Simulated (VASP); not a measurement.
Input of a VASP 6.6.1 run:

File INCAR:

```
SYSTEM = MgO
  PREC = Accurate
  ENCUT = 520
  EDIFF = 1E-6
  ISMEAR = 0
  SIGMA = 0.02
  LREAL = .FALSE.
  LASPH = .TRUE.
  NELM = 120
  ALGO = Normal
  ISIF = 2
  LWAVE = .FALSE.
  LCHARG = .FALSE.
  LDIPOL = .TRUE.
  IDIPOL = 3
  DIPOL = 0.5 0.5 0.500
  GGA = CA
  NBANDS = 11
  GGA_COMPAT = .FALSE.
  NELMDL = -8
```

Contents of KPOINTS:

```
regular mesh
0
G
  9 9 1
  0 0 0
```

The input POSCAR:

```
MgO
1.0
    3.0830000000      0.0000000000      0.0000000000
   -1.5415000000      2.6699563199      0.0000000000
    0.0000000000      0.0000000000     28.0000000000
Mg O
1 1
Direct
    0.3333333333      0.6666666667      0.5025535714
    0.6666666667      0.3333333333      0.4974464286
```

Potentials or basis: VASP PAW LDA potentials, release 64 (Mg, O).

Launch:

```console
$ cat potpaw_LDA.64/Mg/POTCAR potpaw_LDA.64/O/POTCAR > POTCAR
$ mpirun -np 1 vasp_std > vasp.out
```

Question: Predict the largest force.

Answer: 0.513 eV/Å.

Question: Estimate the band gap on the k mesh.

Answer: 3.53 eV, indirect (least direct gap 3.66 eV).

Forces on the atoms (eV/Å):
```
Mg   0.000  0.000 -0.513
O    0.000  0.000  0.513
```

Cost: the LDA single point behind this (2 atoms in its input) took 19 s of wall time on one MPI rank of Intel Xeon 6975P-C (Granite Rapids). The host was shared with other jobs.
